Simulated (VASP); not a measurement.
# ZrAl14 in VASP: single point with PBE

Aim: the single point of ZrAl14 with PBE.

Everything below comes from runs of VASP 6.6.1. Logs are shortened: lines on timing, memory, paths and dates and some standing lists are left out, and cuts for length are marked.

## Step 1: The cell of the first run

The cell holds a slab with vacuum, 15 atoms: a = 4.949 Å, b = 4.949 Å, c = 21.332 Å, α = 90.00°, β = 90.00°, γ = 120.00°.

## Step 2: Single point, PBE

The input, INCAR:

```
SYSTEM = ZrAl14
  PREC = Accurate
  ENCUT = 400
  EDIFF = 1E-6
  ISMEAR = 1
  SIGMA = 0.1
  LREAL = .FALSE.
  LASPH = .TRUE.
  NELM = 120
  ALGO = Normal
  ISIF = 2
  LWAVE = .FALSE.
  LCHARG = .FALSE.
  LDIPOL = .TRUE.
  IDIPOL = 3
  DIPOL = 0.5 0.5 0.500
  GGA = PE
  NBANDS = 40
  GGA_COMPAT = .FALSE.
  NELMDL = -8
```

The input, KPOINTS:

```
Automatic mesh
0
G
  9 9 1
  0 0 0
```

The input, POSCAR:

```
ZrAl14
1.0
    4.2859218586      2.4744781388      0.0000000000
   -4.2859218586      2.4744781388      0.0000000000
    0.0000000000      0.0000000000     21.3318491343
Al Zr
14 1
Direct
   -0.0005354562      0.0000000000      0.2752749552
    0.3338687896      0.6672021229      0.2752749552
    0.6666666667      0.3327978771      0.2752749552
    0.3316345451      1.0000000000      0.3875991781
    0.6666666667      0.6649678784      0.3875991781
    0.0016987882      0.3350321216      0.3875991781
    0.0000000000      0.6666666667      0.4999993644
    0.3333333333      0.3333333333      0.4999993644
    0.0016990366      0.0000000000      0.6123992344
    0.3316342967      0.6649676300      0.6123992344
    0.6666666667      0.3350323700      0.6123992344
    0.3338712752      1.0000000000      0.7247223165
    0.6666666667      0.6672046086      0.7247223165
   -0.0005379419      0.3327953914      0.7247223165
    0.6666666667      1.0000000000      0.5000000825
```

Potentials or basis: VASP PAW PBE potentials, release 64 (Al, Zr_sv).

Launch:

```
$ cat potpaw_PBE.64/Al/POTCAR potpaw_PBE.64/Zr_sv/POTCAR > POTCAR
$ mpirun -np 1 vasp_std > vasp.out
```

OUTCAR:

```text
SYSTEM = ZrAl14
   PREC = Accurate
   ENCUT = 400
   EDIFF = 1E-6
   ISMEAR = 1
   LREAL = .FALSE.
   LASPH = .TRUE.
   NELM = 120
   ISIF = 2
   GGA = PE
   NELMDL = -8

 ion  position               nearest neighbor table
   1  0.999  0.000  0.275-   3 2.85   2 2.85   2 2.86   3 2.86   3 2.86   2 2.86   4 2.91   5 2.91
                             6 2.91
   2  0.334  0.667  0.275-   3 2.85   1 2.85   1 2.86   3 2.86   3 2.86   1 2.86   6 2.91   4 2.91
                             5 2.91
   3  0.667  0.333  0.275-   1 2.85   2 2.85   2 2.86   1 2.86   1 2.86   2 2.86   5 2.91   6 2.91
                             4 2.91
   4  0.332  0.000  0.388-   6 2.85   5 2.85   5 2.85   6 2.85   6 2.87   5 2.87   1 2.91   8 2.91
                             7 2.91   2 2.91   3 2.91  15 2.92
   5  0.667  0.665  0.388-   6 2.85   4 2.85   4 2.85   6 2.85   4 2.87   6 2.87   3 2.91   7 2.91
                             8 2.91   2 2.91   1 2.91  15 2.92
   6  0.002  0.335  0.388-   5 2.85   4 2.85   4 2.85   5 2.85   4 2.87   5 2.87   2 2.91   7 2.91
                             8 2.91   3 2.91   1 2.91  15 2.92
   7  0.000  0.667  0.500-   8 2.86  15 2.86   8 2.86   8 2.86  15 2.86  15 2.86   9 2.91  11 2.91
                            10 2.91   5 2.91   6 2.91   4 2.91
   8  0.333  0.333  0.500-   7 2.86  15 2.86   7 2.86   7 2.86  15 2.86  15 2.86  10 2.91   9 2.91
                            11 2.91   4 2.91   6 2.91   5 2.91
   9  0.002  0.000  0.612-  10 2.85  11 2.85  10 2.85  11 2.85  11 2.87  10 2.87  12 2.91   7 2.91
                             8 2.91  14 2.91  13 2.91  15 2.92
  10  0.332  0.665  0.612-  11 2.85   9 2.85  11 2.85   9 2.85   9 2.87  11 2.87  14 2.91   8 2.91
                             7 2.91  13 2.91  12 2.91  15 2.92
  11  0.667  0.335  0.612-  10 2.85   9 2.85  10 2.85   9 2.85   9 2.87  10 2.87  13 2.91   7 2.91
                             8 2.91  14 2.91  12 2.91  15 2.92
  12  0.334  0.000  0.725-  13 2.85  14 2.85  14 2.86  13 2.86  13 2.86  14 2.86   9 2.91  10 2.91
                            11 2.91
  13  0.667  0.667  0.725-  14 2.85  12 2.85  12 2.86  14 2.86  12 2.86  14 2.86  11 2.91   9 2.91
                            10 2.91
  14  0.999  0.333  0.725-  13 2.85  12 2.85  12 2.86  13 2.86  12 2.86  13 2.86  10 2.91   9 2.91
                            11 2.91
  15  0.667  0.000  0.500-   7 2.86   8 2.86   8 2.86   7 2.86   8 2.86   7 2.86   9 2.92  11 2.92
                            10 2.92   6 2.92   4 2.92   5 2.92

  LATTYP: Found a hexagonal cell.
 ALAT       =     4.9489562776
 C/A-ratio  =     4.3103733268

  Lattice vectors:

 A1 = (   4.2859218586,   2.4744781388,   0.0000000000)
 A2 = (  -4.2859218586,   2.4744781388,   0.0000000000)
 A3 = (   0.0000000000,   0.0000000000,  21.3318491343)

Analysis of symmetry for initial positions (statically):
=====================================================================
 Subroutine PRICEL returns:
 Original cell was already a primitive cell.

 Routine SETGRP: Setting up the symmetry group for a
 hexagonal supercell.

 Subroutine GETGRP returns: Found 12 space group operations
 (whereof  2 operations were pure point group operations)
 out of a pool of 24 trial point group operations.

The static configuration has the point symmetry C_1h.
 The point group associated with its full space group is D_3d.

Analysis of symmetry for dynamics (positions and initial velocities):
=====================================================================
 Subroutine PRICEL returns:
 Original cell was already a primitive cell.

 Routine SETGRP: Setting up the symmetry group for a
 hexagonal supercell.

 Subroutine GETGRP returns: Found 12 space group operations
 (whereof  2 operations were pure point group operations)
 out of a pool of 24 trial point group operations.

The dynamic configuration has the point symmetry C_1h.
 The point group associated with its full space group is D_3d.

 Subroutine INISYM returns: Found 12 space group operations
 (whereof  2 operations are pure point group operations),
 and found     1 'primitive' translations

----------------------------------------------------------------------------------------

                                     Primitive cell

  volume of cell :     452.4664

  direct lattice vectors                    reciprocal lattice vectors
     4.285921859  2.474478139  0.000000000     0.116661016  0.202062808  0.000000000
    -4.285921859  2.474478139  0.000000000    -0.116661016  0.202062808  0.000000000
     0.000000000  0.000000000 21.331849134     0.000000000  0.000000000  0.046878261

[... 71 lines left out ...]
  0.111111  0.111111  0.000000      6.000000
  0.222222  0.111111  0.000000     12.000000
  0.333333  0.111111  0.000000     12.000000
  0.444444  0.111111  0.000000      6.000000
  0.222222  0.222222  0.000000      6.000000
  0.333333  0.222222  0.000000     12.000000
  0.333333  0.333333  0.000000      2.000000
   k-points           NKPTS =     12   k-points in BZ     NKDIM =     12   number of bands    NBANDS=     40
   number of dos      NEDOS =    301   number of ions     NIONS =     15
   total plane-waves  NPLWV = 143360
   dimension x,y,z NGX =    32 NGY =   32 NGZ =  140
   dimension x,y,z NGXF=    64 NGYF=   64 NGZF=  280
   ions per type =              14   1
   NGX,Y,Z   is equivalent  to a cutoff of  10.75, 10.75, 10.91 a.u.
   NGXF,Y,Z  is equivalent  to a cutoff of  21.50, 21.50, 21.82 a.u.
 SYSTEM =  ZrAl14
   PREC   = accura    normal or accurate (medium, high low for compatibility)
   ISTART =      0    job   : 0-new  1-cont  2-samecut
   ICHARG =      2    charge: 1-file 2-atom 10-const
   ISPIN  =      1    spin polarized calculation?
   LNONCOLLINEAR =      F non collinear calculations
   LSORBIT =      F    spin-orbit coupling
   LASPH  =      T    aspherical Exc in radial PAW
   ENCUT  =  400.0 eV  29.40 Ry    5.42 a.u.   8.07  8.07 34.79*2*pi/ulx,y,z
   NELM   =    120;   NELMIN=  2; NELMDL= -8     # of ELM steps
   EDIFF  = 0.1E-05   stopping-criterion for ELM
   LREAL  =      F    real-space projection
   EDIFFG = 0.1E-04   stopping-criterion for IOM
   NSW    =      0    number of steps for IOM
   IBRION =     -1    ionic relax: 0-MD 1-quasi-New 2-CG
   NFREE  =      0    steps in history (QN), initial steepest desc. (CG)
   ISIF   =      2    stress and relaxation
   ISYM   =      2    0-nonsym 1-usesym 2-fastsym
   POTIM  = 0.5000    time-step for ionic-motion
   TEBEG  =    0.0;   TEEND  =   0.0 temperature during run
   PSTRESS=    0.0 pullay stress
   NELECT =      54.0000    total number of electrons
   NUPDOWN=      -1.0000    fix difference up-down
   EMIN   =  10.00;   EMAX   =-10.00  energy-range for DOS
   EFERMI =   0.00;   METHOD = LEGACY
   ISMEAR =     1;   SIGMA  =   0.10  broadening in eV -4-tet -1-fermi 0-gaus
   EFERMI_NEDOS =   21; number of points for ismear=-14 and -15
   IALGO  =     38    algorithm
   IMIX   =      4    mixing-type and parameters
     AMIX     =   0.40;   BMIX     =  1.00
     AMIX_MAG =   1.60;   BMIX_MAG =  1.00
  volume/ion in A,a.u.               =      30.16       203.56
  Fermi-wavevector in a.u.,A,eV,Ry     =   0.806017  1.523150  8.839197  0.649663
  Thomas-Fermi vector in A             =   1.914370
   LORBIT       =      0    0 simple, 1 ext, 2 COOP (PROOUT), +10 PAW based schemes
   GGA     = PE    functional components
   LHFCALC =     F    Hartree Fock is set to
   AEXX    =    0.0000 exact exchange contribution
   IVDW    =     0    specifies the selected vdW correction
   LEPSILON=     F    determine dielectric tensor
   LRPA    =     F    only Hartree local field effects (RPA)
 non-spin polarized calculation
 Methfessel and Paxton  Order N= 1 SIGMA  =   0.10
  energy-cutoff  :      400.00
  volume of cell :      452.47
 maximum number of plane-waves:      8248
   NGX = 17   NGY = 17   NGZ = 69

 number of electron      54.0000000 magnetization

 dipolmoment           0.000000      0.000000      0.000982 electrons x Angstroem

 Free energy of the ion-electron system (eV)
  ---------------------------------------------------
  ext. energy  EPLUGINS =         0.00000000
  ---------------------------------------------------
  free energy    TOTEN  =       -59.56571050 eV

  energy without entropy =      -59.55477380  energy(sigma->0) =      -59.56206494

 E-fermi :   2.6999     XC(G=0):  -6.6000

 val. band max:        2.6748357141   @ k =   0.3333   0.1111   0.0000
 cond. band min:       2.7010893218   @ k =   0.1111  -0.0000   0.0000
 fundamental gap:      0.0262536077
 Fermi energy:         2.6999057016

 k-point     1 :       0.0000    0.0000    0.0000
  band No.  band energies     occupation
      1     -45.3443      2.00000
      2     -23.5138      2.00000
      3     -23.4991      2.00000
      4     -23.4991      2.00000
      5      -7.5818      2.00000
      6      -7.2186      2.00000
[... 493 lines left out ...]
     38       6.1644      0.00000
     39       6.1646      0.00000
 [bands above 39 left out]

------------------------ aborting loop because EDIFF is reached ----------------------------------------

 vacuum level on the upper side and lower side of the slab       (xc-potential included)        -0.330        -0.337

  FORCE on cell =-STRESS in cart. coord.  units (eV):
  Direction    XX          YY          ZZ          XY          YZ          ZX
  --------------------------------------------------------------------------------------
  -------------------------------------------------------------------------------------
  Total       -1.7817719     -1.7817719     -0.1323741      0.0000000      0.0000000      0.0000000
  in kB       -6.3092292     -6.3092292     -0.4687348      0.0000000      0.0000000      0.0000000
  external PRESSURE =      -4.3623977 kB  Pullay stress =       0.0000000 kB

 VOLUME and BASIS-vectors are now :
 -----------------------------------------------------------------------------
  energy-cutoff  :      400.00
  volume of cell :      452.47
      direct lattice vectors                 reciprocal lattice vectors
     4.285921859  2.474478139  0.000000000     0.116661016  0.202062808  0.000000000
    -4.285921859  2.474478139  0.000000000    -0.116661016  0.202062808  0.000000000
     0.000000000  0.000000000 21.331849134     0.000000000  0.000000000  0.046878261

 POSITION                                       TOTAL-FORCE (eV/Angst)
 -----------------------------------------------------------------------------------
      4.28363      2.47315      5.87212        -0.004226     -0.002440      0.002634
     -1.42864      2.47713      5.87212         0.000000      0.004880      0.002634
      1.43094      2.47315      5.87212         0.004226     -0.002440      0.002634
      1.42136      0.82062      8.26821        -0.000072     -0.000042     -0.001983
      0.00728      3.29510      8.26821         0.000072     -0.000042     -0.001983
     -1.42864      0.83323      8.26821        -0.000000      0.000084     -0.001983
     -2.85728      1.64965     10.66591        -0.000000     -0.000000     -0.000000
      0.00000      1.64965     10.66591         0.000000      0.000000     -0.000000
      0.00728      0.00420     13.06361         0.000072      0.000042      0.001983
     -1.42864      2.46607     13.06361         0.000000     -0.000084      0.001983
      1.42136      2.47868     13.06361        -0.000072      0.000042      0.001983
      1.43095      0.82616     15.45967         0.004226      0.002440     -0.002634
     -0.00231      3.30064     15.45967        -0.004226      0.002440     -0.002634
      2.85728      3.29664     15.45967         0.000000     -0.004880     -0.002634
      2.85728      1.64965     10.66593        -0.000000      0.000000     -0.000000
 -----------------------------------------------------------------------------------
    total drift:                               -0.000020     -0.000012      0.028217

  FREE ENERGIE OF THE ION-ELECTRON SYSTEM (eV)
  ---------------------------------------------------
  free  energy   TOTEN  =       -59.5657105031 eV

  energy  without entropy=      -59.5547738050  energy(sigma->0) =      -59.56206494

 vacuum level on the upper side and lower side of the slab         6.516         6.508
```

It took 4.5 min on 1 thread of Intel Xeon 8481C, shared host; peak memory 0.43 GiB.

Results:

```
Free energy            : -59.5657 eV
Largest force          : 0.006 eV/Å
Band gap on the k mesh : zero (bands 27 and 28 overlap by 0.72 eV)
```

Forces on the atoms (eV/Å):
```
Al  -0.004 -0.002  0.003
Al   0.000  0.005  0.003
Al   0.004 -0.002  0.003
Al   0.000  0.000 -0.002
Al   0.000  0.000 -0.002
Al   0.000  0.000 -0.002
Al   0.000  0.000  0.000
Al   0.000  0.000  0.000
Al   0.000  0.000  0.002
Al   0.000  0.000  0.002
Al   0.000  0.000  0.002
Al   0.004  0.002 -0.003
Al  -0.004  0.002 -0.003
Al   0.000 -0.005 -0.003
Zr   0.000  0.000  0.000
```

The gap in the log of VASP goes by the Fermi energy; the results here count the filled bands.